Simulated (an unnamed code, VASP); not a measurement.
**Two plane-wave programs on BeZn2Se3**

File INCAR:

```
SYSTEM = BeZn2Se3
ALGO     = Normal         ! electronic algorithm
EDIFF    = 1E-6           ! SCF threshold, eV
EDIFFG   = -0.01          ! ionic threshold
ENCUT    = 600            ! plane-wave cutoff, eV
GGA      = PE             ! functional
IBRION   = 2              ! ionic algorithm
ISIF     = 3              ! what is computed and relaxed
ISMEAR   = 0              ! smearing method
LASPH    = .True.         ! aspherical terms in the spheres
LCHARG   = .False.        ! write CHGCAR
LREAL    = .False.        ! projectors in reciprocal space
LWAVE    = .False.        ! write WAVECAR
NELM     = 100            ! most SCF steps
NSW      = 100            ! ionic steps
PREC     = Accurate       ! precision mode
SIGMA    = 0.02           ! smearing width, eV
```

Contents of KPOINTS:

```
k-points
0
Gamma
  10 10 10
  0 0 0
```

POSCAR

```
BeZn2Se3
1.0
   -1.9525915839      1.9525915839      8.4013816244
    1.9525915839     -1.9525915839      8.4013816244
    1.9525915839      1.9525915839     -8.4013816244
Be Zn Se
1 2 3
Direct
    0.0000000000      0.0000000000      0.0000000000
    0.6613898402      0.6613898402      0.0000000000
    0.3386101598      0.3386101598      0.0000000000
    0.4280550088      0.9280550088      0.5000000000
    0.0719449912      0.5719449912      0.5000000000
    0.7500000000      0.2500000000      0.5000000000
```

Input for the unnamed code:

```yaml
crystal:
  lattice:
    - [-1.9525915839, 1.9525915839, 8.4013816244]
    - [1.9525915839, -1.9525915839, 8.4013816244]
    - [1.9525915839, 1.9525915839, -8.4013816244]
  atoms:
    - { symbol: Be, position: [0.0, 0.0, 0.0] }
    - { symbol: Zn, position: [0.6613898402, 0.6613898402, 0.0] }
    - { symbol: Zn, position: [0.3386101598, 0.3386101598, 0.0] }
    - { symbol: Se, position: [0.4280550088, 0.9280550088, 0.5] }
    - { symbol: Se, position: [0.0719449912, 0.5719449912, 0.5] }
    - { symbol: Se, position: [0.75, 0.25, 0.5] }
basis:
  ecutwfc: 420
kpoints:
  mp_grid: { grid: [10, 10, 10] }
hamiltonian:
  xc: pbe
scf:
  occupations: { method: gaussian, width: 0.02 }
output:
  forces: true
  stress: true
  eigenvalues: true
relax:
  adjacent_minimum: "off"
  f_tol: 0.01
  max_steps: 80
  cell: { stress_tol: 0.05 }
```

Alike in both runs: task relaxation of cell and atoms; functional PBE; k mesh 10 × 10 × 10; occupations gaussian, width 0.02 eV; no spin polarisation.

```csv
,VASP,unnamed code
version,VASP 6.6.1,unnamed code
potentials or method,"VASP PAW PBE potentials, release 64 (Be, Zn, Se)","scalar-relativistic, plane waves, PAW"
plane-wave cutoff (eV),600,420
valence electrons in the cell,44,74
```

The unnamed code gave:

| Item | Value |
| --- | --- |
| gap on the k mesh at the Fermi level, each at its own relaxed structure (eV) | 1.83 |
| relaxed volume (Å³/atom) | 21.36 |
| relaxed length of the cell vector where the two differ most in proportion (Å) | 8.847 |

Question: Estimate VASP's values.

Answer: gap on the k mesh at the Fermi level, each at its own relaxed structure (eV): 1.82; relaxed volume (Å³/atom): 21.44; relaxed length of the cell vector where the two differ most in proportion (Å): 8.856.

VASP's potentials hold 44 valence electrons a cell and the unnamed code's 74, so a difference there can come from the potentials and not from the codes.

Time and hardware:

|  | unnamed code | VASP |
| --- | --- | --- |
| wall time | 5.7 min | not given |
| run on | 1 thread | 1 core |
| processor | Intel Xeon at 2.5 GHz (Skylake/Cascade Lake) | virtual AMD Turin |
| launch command | `dft run input.yaml --threads 1 --pin off --max-ram 2560MiB --backend cpu --events-out ev --progress --plain --runs-dir out` | `mpirun -np 1 vasp_std > vasp.out` |

Each run was timed once on a shared host, so it is rough. The unnamed code's time covers its whole relaxation, of 3 steps. The unnamed code was a development build.
